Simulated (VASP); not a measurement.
Crystal: FeRu.

```
Fe Ru
1.0
     2.64280    0.00000    0.00000
    -1.32140    2.28873    0.00000
     0.00000    0.00000    4.07023
Fe Ru
1 1
Direct
  0.00000 0.00000 0.50000
  0.66667 0.33333 0.00000
```

Base run:

```yaml
Program: VASP 6.6.1
Functional: LDA
Potentials_or_basis: VASP PAW LDA potentials, release 64 (Fe, Ru_pv)
Cutoff: 520 eV
k_mesh: 12 × 12 × 7
Occupations: fermi-dirac, width 0.05 eV
Spin: no spin polarisation
Hubbard_terms: Fe d U = 6.0 eV
```

Its results: band gap on the k mesh zero (bands 11 and 12 overlap by 1.74 eV); pressure -22.6 GPa.

Problem. The run is repeated on the same cell with these changes: hubbard terms from Fe d U = 6.0 eV to none; further incar settings from ALGO = Normal; EDIFF = 1e-06; NBANDS = 18 to ALGO = Normal; EDIFF = 1e-07; NBANDS = 18. What comes out?

Solution. Band gap on the k mesh zero (bands 11 and 12 overlap by 1.88 eV); pressure -19.8 GPa.

Caveats: the cell stands under tension; the run has no spin polarisation; an empty level that is flat over the whole mesh can mark a ghost state of the potentials, or a narrow d or f band (at least some runs); U without spin polarisation on a metal has little footing (at least some runs); the U is typed as a test and isn't derived for this compound (at least some runs).

Wall time of the runs with 2 atoms in the input: LDA single point, 42 s; LDA+U single point, 73 s. They ran on one MPI rank of Intel Xeon 8259CL. Launch command: `mpirun -np 1 vasp_std > vasp.out`. Each time covers all that its run computed. The machines were shared with other jobs.
